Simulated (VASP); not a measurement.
**Fe: single point with PBEsol**

Crystal: Fe.

```
Fe
1.0
     2.41782    0.00000    0.00000
    -1.20891    2.09389    0.00000
     0.00000    0.00000    3.81615
Fe
2
Direct
  0.33333 0.66667 0.25000
  0.66667 0.33333 0.75000
```

This cell differs from its parent crystal: volume scaled by 0.98.

| Item | Value |
| --- | --- |
| Program | VASP 6.6.1 |
| Task | single point |
| Functional | PBEsol |
| Potentials or basis | VASP PAW PBE potentials, release 64 (Fe) |
| Cutoff | 520 eV |
| k mesh | 17 × 17 × 10 |
| Occupations | fermi-dirac, width 0.08 eV |
| Spin | no spin polarisation |
| Dipole correction | no |
| Further INCAR settings | ALGO = Normal; EDIFF = 1e-07; NBANDS = 15 |

* Pressure: 5.0 GPa
* Band gap on the k mesh: zero (band 8 reaches 8.27 eV, above the bottom of band 9 at 6.30 eV)

Stress tensor (GPa, compression positive):
```
4.69 0.00 0.00
0.00 4.69 0.00
0.00 0.00 5.75
```

Levels at points of the mesh, in eV from the Fermi level:
| k point | band 4 | band 5 | band 6 | band 7 | band 8 | band 9 | band 10 | band 11 | band 12 | band 13 |
| --- | --- | --- | --- | --- | --- | --- | --- | --- | --- | --- |
| (0.00, 0.00, 0.00) | -1.80 | -1.65 | -1.29 | -1.29 | -0.92 | -0.92 | 0.55 | 0.77 | 0.77 | 9.33 |
| (0.00, 0.00, 0.50) | -2.24 | -1.93 | -1.93 | -1.93 | -1.93 | 0.35 | 0.35 | 0.35 | 0.35 | 17.83 |

Run time: 34 s on 1 thread of AMD EPYC 9R14 (Zen 4) (shared host), peak memory 0.13 GiB.

Caveat: the PAW data sets were made with another functional, which shifts forces and pressure a little; the run has no spin polarisation. Spin polarisation is off, so any magnetic state and its effect on volume and gap are missing.
